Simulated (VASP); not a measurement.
# Ni (Fm-3m) in VASP: a series of runs, part 2 of 2

VASP 6.6.1. Earlier steps stand in the parts before.

**5. Single point, PBE**

INCAR reads:

```
SYSTEM = Ni
ALGO = Normal
EDIFF = 1E-6
ENCUT = 520
GGA = PE
ISIF = 2
ISMEAR = 1
LASPH = .TRUE.
LCHARG = .FALSE.
LREAL = .FALSE.
LWAVE = .FALSE.
NBANDS = 11
NELM = 60
PREC = Accurate
SIGMA = 0.03
```

KPOINTS reads:

```
k-points
0
G
  15 15 15
  0 0 0
```

POSCAR reads:

```
Ni
1.0
    0.0000000000      1.7572466680      1.7572466680
    1.7572466680      0.0000000000      1.7572466680
    1.7572466680      1.7572466680      0.0000000000
Ni
1
Direct
    0.0000000000      0.0000000000      0.0000000000
```

Potentials or basis: VASP PAW PBE potentials, release 64 (Ni).

On the command line:

```console
$ cat potpaw_PBE.64/Ni/POTCAR > POTCAR
$ mpirun -np 1 vasp_std > vasp.out
```

OUTCAR:

```text
SYSTEM = Ni
   EDIFF = 1E-6
   ENCUT = 520
   GGA = PE
   ISIF = 2
   ISMEAR = 1
   LASPH = .TRUE.
   LREAL = .FALSE.
   NELM = 60
   PREC = Accurate

 ion  position               nearest neighbor table
   1  0.000  0.000  0.000-

  LATTYP: Found a face centered cubic cell.
 ALAT       =     3.5144933360

  Lattice vectors:

 A1 = (   0.0000000000,   1.7572466680,   1.7572466680)
 A2 = (   1.7572466680,   0.0000000000,   1.7572466680)
 A3 = (   1.7572466680,   1.7572466680,   0.0000000000)

Analysis of symmetry for initial positions (statically):
=====================================================================
 Subroutine PRICEL returns:
 Original cell was already a primitive cell.

 Routine SETGRP: Setting up the symmetry group for a
 face centered cubic supercell.

 Subroutine GETGRP returns: Found 48 space group operations
 (whereof 48 operations were pure point group operations)
 out of a pool of 48 trial point group operations.

The static configuration has the point symmetry O_h .

Analysis of symmetry for dynamics (positions and initial velocities):
=====================================================================
 Subroutine PRICEL returns:
 Original cell was already a primitive cell.

 Routine SETGRP: Setting up the symmetry group for a
 face centered cubic supercell.

 Subroutine GETGRP returns: Found 48 space group operations
 (whereof 48 operations were pure point group operations)
 out of a pool of 48 trial point group operations.

The dynamic configuration has the point symmetry O_h .

 Subroutine INISYM returns: Found 48 space group operations
 (whereof 48 operations are pure point group operations),
 and found     1 'primitive' translations

----------------------------------------------------------------------------------------

                                     Primitive cell

  volume of cell :      10.8525

  direct lattice vectors                    reciprocal lattice vectors
     0.000000000  1.757246668  1.757246668    -0.284536035  0.284536035  0.284536035
     1.757246668  0.000000000  1.757246668     0.284536035 -0.284536035  0.284536035
     1.757246668  1.757246668  0.000000000     0.284536035  0.284536035 -0.284536035

  length of vectors
     2.485122070  2.485122070  2.485122070     0.492830870  0.492830870  0.492830870

  position of ions in fractional coordinates (direct lattice)
     0.000000000  0.000000000  0.000000000

  ion indices of the primitive-cell ions
   primitive index   ion index
                 1           1

----------------------------------------------------------------------------------------

 KPOINTS: k-points

Automatic generation of k-mesh.
 Grid dimensions read from file:
 generate k-points for:   15   15   15

 Generating k-lattice:

  Cartesian coordinates                     Fractional coordinates (reciprocal lattice)
    -0.018969069  0.018969069  0.018969069     0.066666667  0.000000000  0.000000000
     0.018969069 -0.018969069  0.018969069     0.000000000  0.066666667  0.000000000
     0.018969069  0.018969069 -0.018969069     0.000000000  0.000000000  0.066666667

  Length of vectors
     0.032855391  0.032855391  0.032855391

  Shift w.r.t. Gamma in fractional coordinates (k-lattice)
     0.000000000  0.000000000  0.000000000

 Subroutine IBZKPT returns following result:
 ===========================================

 Found    120 irreducible k-points:

 Following reciprocal coordinates:
            Coordinates               Weight
  0.000000  0.000000  0.000000      1.000000
  0.066667  0.000000  0.000000      8.000000
  0.133333  0.000000  0.000000      8.000000
  0.200000  0.000000  0.000000      8.000000
  0.266667  0.000000  0.000000      8.000000
  0.333333  0.000000  0.000000      8.000000
[... 16 lines left out ...]
  0.133333  0.133333  0.000000      6.000000
  0.200000  0.133333  0.000000     24.000000
 [... further k-points ...]
   k-points           NKPTS =    120   k-points in BZ     NKDIM =    120   number of bands    NBANDS=     11
   number of dos      NEDOS =    301   number of ions     NIONS =      1
   total plane-waves  NPLWV =   5832
   dimension x,y,z NGX =    18 NGY =   18 NGZ =   18
   dimension x,y,z NGXF=    36 NGYF=   36 NGZF=   36
   ions per type =               1
   NGX,Y,Z   is equivalent  to a cutoff of  12.04, 12.04, 12.04 a.u.
   NGXF,Y,Z  is equivalent  to a cutoff of  24.08, 24.08, 24.08 a.u.
 SYSTEM =  Ni
   PREC   = accura    normal or accurate (medium, high low for compatibility)
   ISTART =      0    job   : 0-new  1-cont  2-samecut
   ICHARG =      2    charge: 1-file 2-atom 10-const
   ISPIN  =      1    spin polarized calculation?
   LNONCOLLINEAR =      F non collinear calculations
   LSORBIT =      F    spin-orbit coupling
   LASPH  =      T    aspherical Exc in radial PAW
   ENCUT  =  520.0 eV  38.22 Ry    6.18 a.u.   4.62  4.62  4.62*2*pi/ulx,y,z
   NELM   =     60;   NELMIN=  2; NELMDL= -5     # of ELM steps
   EDIFF  = 0.1E-05   stopping-criterion for ELM
   LREAL  =      F    real-space projection
   EDIFFG = 0.1E-04   stopping-criterion for IOM
   NSW    =      0    number of steps for IOM
   IBRION =     -1    ionic relax: 0-MD 1-quasi-New 2-CG
   NFREE  =      0    steps in history (QN), initial steepest desc. (CG)
   ISIF   =      2    stress and relaxation
   ISYM   =      2    0-nonsym 1-usesym 2-fastsym
   POTIM  = 0.5000    time-step for ionic-motion
   TEBEG  =    0.0;   TEEND  =   0.0 temperature during run
   PSTRESS=    0.0 pullay stress
   NELECT =      10.0000    total number of electrons
   NUPDOWN=      -1.0000    fix difference up-down
   EMIN   =  10.00;   EMAX   =-10.00  energy-range for DOS
   EFERMI =   0.00;   METHOD = LEGACY
   ISMEAR =     1;   SIGMA  =   0.03  broadening in eV -4-tet -1-fermi 0-gaus
   EFERMI_NEDOS =   21; number of points for ismear=-14 and -15
   IALGO  =     38    algorithm
   IMIX   =      4    mixing-type and parameters
     AMIX     =   0.40;   BMIX     =  1.00
     AMIX_MAG =   1.60;   BMIX_MAG =  1.00
  volume/ion in A,a.u.               =      10.85        73.24
  Fermi-wavevector in a.u.,A,eV,Ry     =   1.593060  3.010447 34.529407  2.537840
  Thomas-Fermi vector in A             =   2.691349
   LORBIT       =      0    0 simple, 1 ext, 2 COOP (PROOUT), +10 PAW based schemes
   GGA     = PE    functional components
   LHFCALC =     F    Hartree Fock is set to
   AEXX    =    0.0000 exact exchange contribution
   IVDW    =     0    specifies the selected vdW correction
   LEPSILON=     F    determine dielectric tensor
   LRPA    =     F    only Hartree local field effects (RPA)
 non-spin polarized calculation
 Methfessel and Paxton  Order N= 1 SIGMA  =   0.03
  energy-cutoff  :      520.00
  volume of cell :       10.85
 maximum number of plane-waves:       303
   NGX =  9   NGY =  9   NGZ =  9

 number of electron      10.0000013 magnetization

 Free energy of the ion-electron system (eV)
  ---------------------------------------------------
  ext. energy  EPLUGINS =         0.00000000
  ---------------------------------------------------
  free energy    TOTEN  =        -5.41577269 eV

  energy without entropy =       -5.41589067  energy(sigma->0) =       -5.41581201

 E-fermi :   9.2075     XC(G=0): -13.2684

 val. band max:        9.2075284044   @ k =   0.4667   0.0667   0.0000
 cond. band min:       9.2238385725   @ k =  -0.4000   0.4000   0.0000
 fundamental gap:      0.0163101680
 Fermi energy:         9.2075310732

 k-point     1 :       0.0000    0.0000    0.0000
  band No.  band energies     occupation
      1       0.3666      2.00000
      2       7.3682      2.00000
      3       7.3682      2.00000
      4       7.3682      2.00000
      5       8.4710      2.00000
      6       8.4710      2.00000
      7      33.0737      0.00000
      8      37.0290      0.00000
      9      37.0290      0.00000
     10      37.0290      0.00000
     11      40.0394      0.00000

 k-point     2 :       0.0667    0.0000    0.0000
  band No.  band energies     occupation
      1       0.5408      2.00000
      2       7.3204      2.00000
      3       7.4076      2.00000
      4       7.4076      2.00000
      5       8.4542      2.00000
      6       8.4542      2.00000
      7      32.5002      0.00000
      8      35.1074      0.00000
      9      36.6416      0.00000
     10      36.6416      0.00000
     11      40.6196      0.00000
[... 295 lines left out ...]
 k-point    24 :       0.2000    0.1333    0.0000
  band No.  band energies     occupation
      1       1.8733      2.00000
      2       6.8789      2.00000
      3       7.7175      2.00000
      4       7.7545      2.00000
      5       8.1222      2.00000
      6       8.6520      2.00000
      7      29.1690      0.00000
      8      31.7546      0.00000
      9      32.1363      0.00000
     10      34.4297      0.00000
     11      38.9831      0.00000

 [... further k-points ...]
[... 5 lines left out ...]
  --------------------------------------------------------------------------------------
  -------------------------------------------------------------------------------------
  Total       -0.0533428     -0.0533428     -0.0533428     -0.0000000      0.0000000     -0.0000000
  in kB       -7.8751317     -7.8751317     -7.8751317     -0.0000000      0.0000000     -0.0000000
  external PRESSURE =      -7.8751317 kB  Pullay stress =       0.0000000 kB

 VOLUME and BASIS-vectors are now :
 -----------------------------------------------------------------------------
  energy-cutoff  :      520.00
  volume of cell :       10.85
      direct lattice vectors                 reciprocal lattice vectors
     0.000000000  1.757246668  1.757246668    -0.284536035  0.284536035  0.284536035
     1.757246668  0.000000000  1.757246668     0.284536035 -0.284536035  0.284536035
     1.757246668  1.757246668  0.000000000     0.284536035  0.284536035 -0.284536035

 POSITION                                       TOTAL-FORCE (eV/Angst)
 -----------------------------------------------------------------------------------
      0.00000      0.00000      0.00000         0.000000     -0.000000      0.000000
 -----------------------------------------------------------------------------------
    total drift:                                0.000000     -0.000000      0.000000

  FREE ENERGIE OF THE ION-ELECTRON SYSTEM (eV)
  ---------------------------------------------------
  free  energy   TOTEN  =        -5.4157726891 eV

  energy  without entropy=       -5.4158906654  energy(sigma->0) =       -5.41581201
```

OSZICAR:

```text
N       E                     dE             d eps       ncg     rms          rms(c)
DAV:   1     0.286430596392E+02    0.28643E+02   -0.49497E+03  2726   0.124E+03
DAV:   2    -0.549976883474E+01   -0.34143E+02   -0.32259E+02  2727   0.171E+02
DAV:   3    -0.644987743424E+01   -0.95011E+00   -0.93370E+00  2970   0.329E+01
DAV:   4    -0.645808435277E+01   -0.82069E-02   -0.82049E-02  2996   0.274E+00
DAV:   5    -0.645826183519E+01   -0.17748E-03   -0.17748E-03  3048   0.381E-01    0.971E+00
DAV:   6    -0.577455338670E+01    0.68371E+00   -0.15374E+01  3171   0.546E+01    0.583E+00
DAV:   7    -0.543363345751E+01    0.34092E+00   -0.27302E+00  3150   0.214E+01    0.168E+00
DAV:   8    -0.541761810705E+01    0.16015E-01   -0.22282E-02  3706   0.143E+00    0.483E-01
DAV:   9    -0.541575968049E+01    0.18584E-02   -0.27347E-03  3937   0.376E-01    0.823E-02
DAV:  10    -0.541577474167E+01   -0.15061E-04   -0.21445E-05  2800   0.614E-02    0.250E-02
DAV:  11    -0.541577259966E+01    0.21420E-05   -0.17218E-07  2103   0.428E-03    0.277E-03
DAV:  12    -0.541577268910E+01   -0.89439E-07   -0.34455E-08  1479   0.151E-03
   1 F= -.54157727E+01 E0= -.54158120E+01  d E =0.117976E-03
```

stdout:

```text
POSCAR found type information on POSCAR Ni
 POSCAR found :  1 types and       1 ions
 scaLAPACK will be used
 LDA part: xc-table for (Slater+PW92), standard interpolation
 POSCAR, INCAR and KPOINTS ok, starting setup
 FFT: planning ... GRIDC
 FFT: planning ... GRID_SOFT
 FFT: planning ... GRID
 WAVECAR not read
 entering main loop
```

It took 31 s on 1 thread of AMD EPYC 7R13, shared host; peak memory 0.1 GiB.

Results:

```
Free energy            : -5.4158 eV
Pressure               : -0.8 GPa
Band gap on the k mesh : zero (band 5 reaches 9.37 eV, above the bottom of band 6 at 8.43 eV)
```

Caveat: the run has no spin polarisation.

**6. Single point, PBE**

INCAR reads:

```
SYSTEM = Ni
PREC = Accurate
ENCUT = 520
EDIFF = 1E-6
ISMEAR = 1
SIGMA = 0.1
LREAL = .FALSE.
LASPH = .TRUE.
NELM = 100
ALGO = Normal
ISIF = 2
LWAVE = .FALSE.
LCHARG = .TRUE.
GGA = PE
LELF = .TRUE.
LVHAR = .TRUE.
NBANDS = 11
```

KPOINTS reads:

```
Automatic mesh
0
G
  15 15 15
  0 0 0
```

POSCAR is that of step 5.

Potentials or basis: VASP PAW PBE potentials, release 64 (Ni).

On the command line:

```console
$ cat potpaw_PBE.64/Ni/POTCAR > POTCAR
$ mpirun -np 1 vasp_std > vasp.out
```

It took 33 s on 1 thread of AMD EPYC 7R13, shared host; peak memory 0.1 GiB.

The run converged. Its results:

- Free energy: -5.4158 eV
- Pressure: -0.7 GPa
- Band gap on the k mesh: zero (band 5 reaches 9.37 eV, above the bottom of band 6 at 8.43 eV)

Levels at points of the mesh, in eV from the Fermi level:
```csv
k point,band 2,band 3,band 4,band 5,band 6,band 7,band 8,band 9
"(0.00, 0.00, 0.00)",-1.84,-1.84,-1.84,-0.74,-0.74,23.86,27.82,27.82
```

Caveat: the run has no spin polarisation. Spin polarisation is off, so any magnetic state and its effect on volume and gap are missing.

**7. The runs side by side**

```csv
smearing,gap on the mesh (eV),pressure (GPa)
gaussian 0.6 eV,none,1.7
gaussian 1 eV,none,4.3
methfessel-paxton 0.01 eV,none,-0.8
methfessel-paxton 0.03 eV,none,-0.8
methfessel-paxton 0.1 eV,none,-0.7
```

Alike in all rows: task single point; level PBE; potentials or basis VASP PAW PBE potentials, release 64 (Ni); no spin polarisation; cell as given; k mesh 15 × 15 × 15; cutoff (eV) 520.

Every run on the cell as given and a fine mesh finds a metal.

Caveats: the run has no spin polarisation.

Absolute energies hang on the potentials; compare differences alone.
